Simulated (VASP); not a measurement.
The system is PbI2.

```
CELL_PARAMETERS angstrom
4.55500 0.00000 0.00000
-2.27750 3.94475 0.00000
0.00000 0.00000 7.08165
ATOMIC_POSITIONS crystal
Pb 0.00000 0.00000 0.00000
I 0.66667 0.33333 0.73500
I 0.33333 0.66667 0.27073
```

This cell differs from its parent crystal: last atom moved by 0.04 Å along z, cell strained by +1.5% along z.

Base run:

* Program: VASP 6.6.1
* Functional: PBEsol
* Potentials or basis: VASP PAW PBE potentials, release 64 (Pb_d, I)
* Cutoff: 620 eV
* k mesh: 11 × 11 × 6
* Occupations: gaussian, width 0.03 eV
* Spin: no spin polarisation

Its results: band gap on the k mesh 2.14 eV; pressure -0.6 GPa; largest force 0.204 eV/Å.

Task: The run is repeated on the same cell with these changes: cutoff from 620 eV to 310 eV; k mesh from 11 × 11 × 6 to 6 × 6 × 3. What comes out?

Result: Band gap on the k mesh 2.32 eV (least direct gap 2.35 eV); pressure -0.8 GPa; largest force 0.202 eV/Å.

Caveats: the PAW data sets were made with another functional, which shifts forces and pressure a little; spin-orbit coupling is left out, which moves the levels of the heavy elements; an odd mesh through Γ misses points on the zone boundary, where band edges can lie; this functional lacks dispersion, which binds the layers, so the pressure and a relaxed spacing across them are unreliable.

Run times: of two timed runs behind this (PBEsol single point; inputs of 3 atoms), the shorter needed 8.5 s of wall time and the longer 92 s, on one MPI rank of Intel Xeon 6975P-C (Granite Rapids). Launch command: `mpirun -np 1 vasp_std > vasp.out`. The hosts were shared with other jobs, which can slow a run.
